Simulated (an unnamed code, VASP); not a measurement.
# Two plane-wave programs on Ba

```
Ba
1.0
     4.22170    0.00000    0.00000
    -2.11085    3.65610    0.00000
     0.00000    0.00000   14.96878
Ba
4
Cartesian
  0.0000 2.4374 5.6650
  2.1108 1.2187 13.1494
  2.1108 1.2187 9.3038
  0.0000 2.4374 1.8194
```

Alike in both runs: functional PBEsol; k mesh 12 × 12 × 4; occupations gaussian, width 0.1 eV; no spin polarisation.

The unnamed code relaxed the structure, and its values are those at the end. VASP's run is a single point on that final structure, the one shown.

|  | VASP | unnamed code |
| --- | --- | --- |
| version | VASP 6.6.1 | unnamed code |
| potentials or method | VASP PAW PBE potentials, release 64 (Ba_sv) | scalar-relativistic, plane waves, PAW |
| plane-wave cutoff (eV) | 520 | 420 |
| valence electrons in the cell | 40 | 40 |

```tsv
	VASP	unnamed code	unnamed code less VASP
gap on the k mesh at the Fermi level (eV)	none	none	-
pressure (GPa)	0.1	0.0	-0.10
rms of the force components (eV/Å)	0.000	0.004	+0.0038
```

VASP's potentials were made for PBE, not for PBEsol. A gap of «none» marks a metal or a gap that the smearing closes. With one functional, cell and mesh, what is left measures potentials, basis and numerics.

Spin-orbit coupling is off throughout.
